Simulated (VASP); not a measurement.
Set up this calculation in VASP 6.6.1, as the native input.

| Item | Value |
| --- | --- |
| Task | single point |
| Functional | PBE |
| Potentials or basis | VASP PAW PBE potentials, release 64 (Ti_sv, Pt) |
| Cutoff | 500 eV |
| k mesh | 14 × 14 × 14 |
| Occupations | gaussian, width 0.1 eV |
| Spin | no spin polarisation |
| Dipole correction | no |
| Further INCAR settings | ALGO = Normal; EDIFF = 1e-06; NBANDS = 29 |

The structure of TiPt3 lies in POSCAR:

```
TiPt3
1.0
    4.0074070500      0.0000000000      0.0000000000
    0.0000000000      3.9285092819      0.0000000000
    0.0000000000      0.0000000000      3.9285092819
Ti Pt
1 3
Direct
    0.0000000000      0.0000000000      0.0000000000
    0.0000000000      0.5000000000      0.5000000000
    0.5000000000      0.0000000000      0.5000000000
    0.5000000000      0.5000000000      0.0000000000
```

This cell differs from its parent crystal: uniaxial strain along a: +1.5 %, then relaxed in part.

These files were run (other wordings do the same):

INCAR

```
SYSTEM = TiPt3
ALGO     = Normal         ! electronic algorithm
EDIFF    = 1E-6           ! SCF threshold, eV
ENCUT    = 500            ! plane-wave cutoff, eV
GGA      = PE             ! functional
GGA_COMPAT= .False.      
ISIF     = 2              ! what is computed and relaxed
ISMEAR   = 0              ! smearing method
LASPH    = .True.         ! aspherical terms in the spheres
LCHARG   = .False.        ! write CHGCAR
LREAL    = .False.        ! projectors in reciprocal space
LWAVE    = .False.        ! write WAVECAR
NBANDS   = 29             ! bands
NELM     = 120            ! most SCF steps
PREC     = Accurate       ! precision mode
SIGMA    = 0.1            ! smearing width, eV
```

KPOINTS

```
k-points
0
Gamma
  14 14 14
  0 0 0
```

Potentials or basis: VASP PAW PBE potentials, release 64 (Ti_sv, Pt).

Command:

```console
$ cat potpaw_PBE.64/Ti_sv/POTCAR potpaw_PBE.64/Pt/POTCAR > POTCAR
$ mpirun -np 1 vasp_std > vasp.out
```

Results of the run:

```yaml
Pressure: -1.4 GPa
Band_gap_on_the_k_mesh: zero (bands 21 and 22 overlap by 1.70 eV)
```

Caveat: the cell differs from its parent crystal (uniaxial strain along a: +1.5 %, then relaxed in part); spin-orbit coupling is left out, which moves the levels of the heavy elements.

It took 8.9 min on 1 thread of Oxide Virtual Turin-like Processor, on a shared host, peak memory 0.47 GiB.
